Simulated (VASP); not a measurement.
# EuBi (P-6m2) in VASP: relaxation of shape and atoms at fixed volume with PBE+U

Aim: the relaxation of shape and atoms at fixed volume of EuBi with PBE+U.

Everything below comes from runs of VASP 6.6.1. Logs are shortened: lines on timing, memory, paths and dates and some standing lists are left out, and cuts for length are marked.

### Step 1. The cell of the first run

The structure is hexagonal, space group P-6m2 (No. 187). Conventional cell: a = 4.231 Å, b = 4.231 Å, c = 4.799 Å, α = 90.00°, β = 90.00°, γ = 120.00°. Within 4.5 Å of Eu (site symmetry -6m2) lie 6 Bi at 3.42 Å and 6 Eu at 4.23 Å. Within 4.5 Å of Bi (site symmetry -6m2) lie 6 Eu at 3.42 Å and 6 Bi at 4.23 Å.

### Step 2. Relaxation of shape and atoms at fixed volume, PBE+U, collinear spin, ferromagnetic start (37.20 Å³/atom)

Input file INCAR:

```
ALGO = Fast
EDIFF = 1E-6
EDIFFG = -0.01
ENCUT = 600
GGA = PE
IBRION = 2
ISIF = 4
ISMEAR = 0
ISPIN = 2
LASPH = True
LCHARG = False
LDAU = True
LDAUJ = 0 0
LDAUL = 3 -1
LDAUPRINT = 1
LDAUTYPE = 2
LDAUU = 6 0
LMAXMIX = 6
LORBIT = 11
LREAL = False
LWAVE = False
MAGMOM = 7.66 -0.02
NELM = 150
NSW = 60
PREC = Accurate
SIGMA = 0.05
```

Input file KPOINTS:

```
k-points
0
Gamma
  8 8 8
```

Input file POSCAR:

```
EuBi
1.0
    4.2310816794      0.0000000000      0.0000000000
   -2.1155408397      3.6642242199      0.0000000000
    0.0000000000      0.0000000000      4.7988748208
Eu Bi
1 1
Direct
    0.0000000000      0.0000000000      0.0000000000
    0.6666666667      0.3333333333      0.5000000000
```

Potentials or basis: VASP PAW PBE potentials, release 64 (Eu, Bi_d).

Command:

```
cat potpaw_PBE.64/Eu/POTCAR potpaw_PBE.64/Bi_d/POTCAR > POTCAR
mpirun -np 1 vasp_std > vasp.out
```

OUTCAR:

```text
EDIFF = 1E-6
   EDIFFG = -0.01
   ENCUT = 600
   GGA = PE
   IBRION = 2
   ISIF = 4
   ISMEAR = 0
   ISPIN = 2
   LASPH = True
   LORBIT = 11
   LREAL = False
   NELM = 150
   NSW = 60
   PREC = Accurate

 ion  position               nearest neighbor table
   1  0.000  0.000  0.000-   2 3.42   2 3.42   2 3.42   2 3.42   2 3.42   2 3.42
   2  0.667  0.333  0.500-   1 3.42   1 3.42   1 3.42   1 3.42   1 3.42   1 3.42

  LATTYP: Found a hexagonal cell.
 ALAT       =     4.2310816794
 C/A-ratio  =     1.1341957410

  Lattice vectors:

 A1 = (   4.2310816794,   0.0000000000,   0.0000000000)
 A2 = (  -2.1155408397,   3.6642242199,   0.0000000000)
 A3 = (   0.0000000000,   0.0000000000,   4.7988748208)

Analysis of symmetry for initial positions (statically):
=====================================================================
 Subroutine PRICEL returns:
 Original cell was already a primitive cell.

 Routine SETGRP: Setting up the symmetry group for a
 hexagonal supercell.

 Subroutine GETGRP returns: Found 12 space group operations
 (whereof 12 operations were pure point group operations)
 out of a pool of 24 trial point group operations.

The static configuration has the point symmetry D_3h.

Analysis of symmetry for dynamics (positions and initial velocities):
=====================================================================
 Subroutine PRICEL returns:
 Original cell was already a primitive cell.

 Routine SETGRP: Setting up the symmetry group for a
 hexagonal supercell.

 Subroutine GETGRP returns: Found 12 space group operations
 (whereof 12 operations were pure point group operations)
 out of a pool of 24 trial point group operations.

The dynamic configuration has the point symmetry D_3h.

Analysis of structural, dynamic, and magnetic symmetry:
=====================================================================
 Subroutine PRICEL returns:
 Original cell was already a primitive cell.

 Routine SETGRP: Setting up the symmetry group for a
 hexagonal supercell.

 Subroutine GETGRP returns: Found 12 space group operations
 (whereof 12 operations were pure point group operations)
 out of a pool of 24 trial point group operations.

The overall configuration has the point symmetry D_3h.

 Subroutine INISYM returns: Found 12 space group operations
 (whereof 12 operations are pure point group operations),
 and found     1 'primitive' translations

----------------------------------------------------------------------------------------

                                     Primitive cell

  volume of cell :      74.4000

  direct lattice vectors                    reciprocal lattice vectors
     4.231081679  0.000000000  0.000000000     0.236346182  0.136454532  0.000000000
    -2.115540840  3.664224220  0.000000000     0.000000000  0.272909063  0.000000000
     0.000000000  0.000000000  4.798874821     0.000000000  0.000000000  0.208382181

  length of vectors
     4.231081679  4.231081679  4.798874821     0.272909063  0.272909063  0.208382181

  position of ions in fractional coordinates (direct lattice)
     0.000000000  0.000000000  0.000000000
     0.666666667  0.333333333  0.500000000

  ion indices of the primitive-cell ions
   primitive index   ion index
                 1           1
                 2           2

----------------------------------------------------------------------------------------

 KPOINTS: k-points

Automatic generation of k-mesh.
 Grid dimensions read from file:
 generate k-points for:    8    8    8

 Generating k-lattice:

[... 64 lines left out ...]
   NSW    =     60    number of steps for IOM
   IBRION =      2    ionic relax: 0-MD 1-quasi-New 2-CG
   NFREE  =      1    steps in history (QN), initial steepest desc. (CG)
   ISIF   =      4    stress and relaxation
   ISYM   =      2    0-nonsym 1-usesym 2-fastsym
   POTIM  = 0.5000    time-step for ionic-motion
   TEBEG  =    0.0;   TEEND  =   0.0 temperature during run
   PSTRESS=    0.0 pullay stress
   NELECT =      32.0000    total number of electrons
   NUPDOWN=      -1.0000    fix difference up-down
   EMIN   =  10.00;   EMAX   =-10.00  energy-range for DOS
   EFERMI =   0.00;   METHOD = LEGACY
   ISMEAR =     0;   SIGMA  =   0.05  broadening in eV -4-tet -1-fermi 0-gaus
   EFERMI_NEDOS =   21; number of points for ismear=-14 and -15
   IALGO  =     68    algorithm
   IMIX   =      4    mixing-type and parameters
     AMIX     =   0.40;   BMIX     =  1.00
     AMIX_MAG =   1.60;   BMIX_MAG =  1.00
  volume/ion in A,a.u.               =      37.20       251.04
  Fermi-wavevector in a.u.,A,eV,Ry     =   1.235759  2.335246 20.777469  1.527101
  Thomas-Fermi vector in A             =   2.370396
   LORBIT       =     11    0 simple, 1 ext, 2 COOP (PROOUT), +10 PAW based schemes
 LDA+U is selected, type is set to LDAUTYPE =  2
   angular momentum for each species LDAUL =     3   -1
   U (eV)           for each species LDAUU =   6.0  0.0
   J (eV)           for each species LDAUJ =   0.0  0.0
   GGA     = PE    functional components
   LHFCALC =     F    Hartree Fock is set to
   AEXX    =    0.0000 exact exchange contribution
   IVDW    =     0    specifies the selected vdW correction
   LEPSILON=     F    determine dielectric tensor
   LRPA    =     F    only Hartree local field effects (RPA)
 conjugate gradient relaxation of ions
 spin polarized calculation
 RMM-DIIS sequential band-by-band and
 Gauss-broadening in eV      SIGMA  =   0.05
  energy-cutoff  :      600.00
  volume of cell :       74.40
 maximum number of plane-waves:      2503
 NGX is ok and might be reduce to    36

atom =   1  type =  1  l = 3

 onsite density matrix

spin component  1

  0.9771  0.0000  0.0000  0.0000 -0.0000 -0.0000  0.0000
  0.0000  0.9753  0.0000  0.0000 -0.0000 -0.0000 -0.0000
  0.0000  0.0000  0.9727 -0.0000 -0.0000  0.0000 -0.0000
  0.0000  0.0000 -0.0000  0.9783 -0.0000  0.0000 -0.0000
 -0.0000 -0.0000 -0.0000 -0.0000  0.9727 -0.0000  0.0000
 -0.0000 -0.0000  0.0000  0.0000 -0.0000  0.9753  0.0000
  0.0000 -0.0000 -0.0000 -0.0000  0.0000  0.0000  0.9750

spin component  2

  0.0003 -0.0000  0.0000 -0.0000 -0.0000 -0.0000  0.0000
 -0.0000  0.0009 -0.0000 -0.0000 -0.0000  0.0000  0.0000
  0.0000 -0.0000  0.0005 -0.0000  0.0000 -0.0000 -0.0000
 -0.0000 -0.0000 -0.0000  0.0006  0.0000  0.0000  0.0000
 -0.0000 -0.0000  0.0000  0.0000  0.0005  0.0000  0.0000
 -0.0000  0.0000 -0.0000  0.0000  0.0000  0.0009  0.0000
  0.0000  0.0000 -0.0000  0.0000  0.0000  0.0000  0.0002

 occupancies and eigenvectors

  o =  0.0002  v =  0.0000  0.0000  0.0000  0.0000  0.0000  0.0000  0.0000 -0.0000 -0.0000  0.0000 -0.0000 -0.0000 -0.0000  1.0000      0.0000  0.0000  0.0000  0.0000  0.0000  0.0000  0.0000  0.0000  0.0000  0.0000  0.0000  0.0000  0.0000  0.0000
  o =  0.0003  v =  0.0000  0.0000  0.0000  0.0000  0.0000  0.0000  0.0000  1.0000  0.0000 -0.0000 -0.0000  0.0000  0.0000  0.0000      0.0000  0.0000  0.0000  0.0000  0.0000  0.0000  0.0000  0.0000  0.0000  0.0000  0.0000  0.0000  0.0000  0.0000
  o =  0.0005  v =  0.0000  0.0000  0.0000  0.0000  0.0000  0.0000  0.0000 -0.0000  0.0000 -0.0000 -0.0000  1.0000 -0.0000  0.0000      0.0000  0.0000  0.0000  0.0000  0.0000  0.0000  0.0000  0.0000  0.0000  0.0000  0.0000  0.0000  0.0000  0.0000
  o =  0.0005  v =  0.0000  0.0000  0.0000  0.0000  0.0000  0.0000  0.0000  0.0000  0.0000  1.0000  0.0000  0.0000  0.0000 -0.0000      0.0000  0.0000  0.0000  0.0000  0.0000  0.0000  0.0000  0.0000  0.0000  0.0000  0.0000  0.0000  0.0000  0.0000
  o =  0.0006  v =  0.0000  0.0000  0.0000  0.0000  0.0000  0.0000  0.0000 -0.0000  0.0000 -0.0000  1.0000  0.0000 -0.0000  0.0000      0.0000  0.0000  0.0000  0.0000  0.0000  0.0000  0.0000  0.0000  0.0000  0.0000  0.0000  0.0000  0.0000  0.0000
  o =  0.0009  v =  0.0000  0.0000  0.0000  0.0000  0.0000  0.0000  0.0000 -0.0000  1.0000 -0.0000 -0.0000 -0.0000 -0.0000  0.0000      0.0000  0.0000  0.0000  0.0000  0.0000  0.0000  0.0000  0.0000  0.0000  0.0000  0.0000  0.0000  0.0000  0.0000
  o =  0.0009  v =  0.0000  0.0000  0.0000  0.0000  0.0000  0.0000  0.0000 -0.0000  0.0000 -0.0000  0.0000  0.0000  1.0000  0.0000      0.0000  0.0000  0.0000  0.0000  0.0000  0.0000  0.0000  0.0000  0.0000  0.0000  0.0000  0.0000  0.0000  0.0000
  o =  0.9727  v = -0.0000 -0.0000 -0.0000  0.0000 -1.0000 -0.0000  0.0000  0.0000  0.0000  0.0000  0.0000  0.0000  0.0000  0.0000      0.0000  0.0000  0.0000  0.0000  0.0000  0.0000  0.0000  0.0000  0.0000  0.0000  0.0000  0.0000  0.0000  0.0000
  o =  0.9727  v = -0.0000 -0.0000  1.0000  0.0000 -0.0000 -0.0000  0.0000  0.0000  0.0000  0.0000  0.0000  0.0000  0.0000  0.0000      0.0000  0.0000  0.0000  0.0000  0.0000  0.0000  0.0000  0.0000  0.0000  0.0000  0.0000  0.0000  0.0000  0.0000
  o =  0.9750  v =  0.0000 -0.0000  0.0000 -0.0000 -0.0000  0.0000 -1.0000  0.0000  0.0000  0.0000  0.0000  0.0000  0.0000  0.0000      0.0000  0.0000  0.0000  0.0000  0.0000  0.0000  0.0000  0.0000  0.0000  0.0000  0.0000  0.0000  0.0000  0.0000
  o =  0.9753  v =  0.0000 -0.0601 -0.0000 -0.0000 -0.0000  0.9982  0.0000  0.0000  0.0000  0.0000  0.0000  0.0000  0.0000  0.0000      0.0000  0.0000  0.0000  0.0000  0.0000  0.0000  0.0000  0.0000  0.0000  0.0000  0.0000  0.0000  0.0000  0.0000
  o =  0.9753  v =  0.0000 -0.9982 -0.0000  0.0000  0.0000 -0.0601  0.0000  0.0000  0.0000  0.0000  0.0000  0.0000  0.0000  0.0000      0.0000  0.0000  0.0000  0.0000  0.0000  0.0000  0.0000  0.0000  0.0000  0.0000  0.0000  0.0000  0.0000  0.0000
  o =  0.9771  v =  1.0000  0.0000  0.0000 -0.0000 -0.0000 -0.0000  0.0000  0.0000  0.0000  0.0000  0.0000  0.0000  0.0000  0.0000      0.0000  0.0000  0.0000  0.0000  0.0000  0.0000  0.0000  0.0000  0.0000  0.0000  0.0000  0.0000  0.0000  0.0000
  o =  0.9783  v = -0.0000  0.0000  0.0000 -1.0000 -0.0000 -0.0000  0.0000  0.0000  0.0000  0.0000  0.0000  0.0000  0.0000  0.0000      0.0000  0.0000  0.0000  0.0000  0.0000  0.0000  0.0000  0.0000  0.0000  0.0000  0.0000  0.0000  0.0000  0.0000

 number of electron      32.0000006 magnetization       7.0865628

 Free energy of the ion-electron system (eV)
  ---------------------------------------------------
  ext. energy  EPLUGINS =         0.00000000
  ---------------------------------------------------
  free energy    TOTEN  =       -15.84401984 eV

  energy without entropy =      -15.84196944  energy(sigma->0) =      -15.84299464

 E-fermi :   3.8562     XC(G=0):  -9.2230

 val. band max:        3.8314909021   @ k =   0.2500   0.1250   0.0000
 cond. band min:       3.8727667307   @ k =   0.1250   0.0000   0.0000
 fundamental gap:      0.0412758286
 Fermi energy:         3.8562370780

 spin component 1

 k-point     1 :       0.0000    0.0000    0.0000
  band No.  band energies     occupation
      1     -36.5623      1.00000
      2     -18.1730      1.00000
      3     -18.1730      1.00000
      4     -18.1129      1.00000
      5     -18.1129      1.00000
      6     -18.0792      1.00000
[... 1289 lines left out ...]
     23      12.8169      0.00000
     24      12.8797      0.00000

 [... further k-points ...]

------------------------ aborting loop because EDIFF is reached ----------------------------------------

  FORCE on cell =-STRESS in cart. coord.  units (eV):
  Direction    XX          YY          ZZ          XY          YZ          ZX
  --------------------------------------------------------------------------------------
  -------------------------------------------------------------------------------------
  Total        0.0121441      0.0121441      0.0070426      0.0000000      0.0000000     -0.0000000
  in kB        0.2615182      0.2615182      0.1516601      0.0000000      0.0000000     -0.0000000
  external PRESSURE =       0.2248988 kB  Pullay stress =       0.0000000 kB

 VOLUME and BASIS-vectors are now :
 -----------------------------------------------------------------------------
  energy-cutoff  :      600.00
  volume of cell :       74.40
      direct lattice vectors                 reciprocal lattice vectors
     4.231081679  0.000000000  0.000000000     0.236346182  0.136454532  0.000000000
    -2.115540840  3.664224220  0.000000000     0.000000000  0.272909063  0.000000000
     0.000000000  0.000000000  4.798874821     0.000000000  0.000000000  0.208382181

 POSITION                                       TOTAL-FORCE (eV/Angst)
 -----------------------------------------------------------------------------------
      0.00000      0.00000      0.00000        -0.000000      0.000000      0.000000
      2.11554      1.22141      2.39944         0.000000     -0.000000      0.000000
 -----------------------------------------------------------------------------------
    total drift:                               -0.000000      0.000000      0.000000

  FREE ENERGIE OF THE ION-ELECTRON SYSTEM (eV)
  ---------------------------------------------------
  free  energy   TOTEN  =       -15.8440198413 eV

  energy  without entropy=      -15.8419694399  energy(sigma->0) =      -15.84299464

 reached required accuracy - stopping structural energy minimisation

 total charge

# of ion       s       p       d       f       tot
--------------------------------------------------
    1        2.042   5.767   0.244   6.823  14.876
    2        1.473   1.530   9.882   0.000  12.885
--------------------------------------------------
tot          3.515   7.297  10.126   6.823  27.761

 magnetization (x)

# of ion       s       p       d       f       tot
--------------------------------------------------
    1       -0.012  -0.115   0.052   6.816   6.742
    2       -0.003  -0.017   0.002   0.000  -0.018
--------------------------------------------------
tot         -0.015  -0.131   0.054   6.816   6.724
```

Run time: 23 min. Hardware: 1 thread of Intel Xeon 8259CL, shared host; peak memory 0.41 GiB.

What came out:

| Property | Result |
| --- | --- |
| Free energy | -15.8440 eV |
| Pressure after relaxing | 0.0 GPa |
| Net moment | 7.09 μB per cell |
| Site moments | Eu +6.74; Bi -0.02 μB |
| Valence electrons inside the program's atomic spheres | Eu 14.88; Bi 12.88 |

Final structure:
```
CELL_PARAMETERS angstrom
4.23108 0.00000 0.00000
-2.11554 3.66422 0.00000
0.00000 0.00000 4.79887
ATOMIC_POSITIONS crystal
Eu 0.00000 0.00000 0.00000
Bi 0.66667 0.33333 0.50000
```

Eigenvalues of the final occupation matrices:
```
    site  spin  trace                         eigenvalues
site 1 f     1   6.83  0.97 0.97 0.97 0.98 0.98 0.98 0.98
site 1 f     2   0.00  0.00 0.00 0.00 0.00 0.00 0.00 0.00
```

Caveat: spin-orbit coupling is left out, which moves the levels of the heavy elements. The state reached can hang on the start; a lower one may exist.
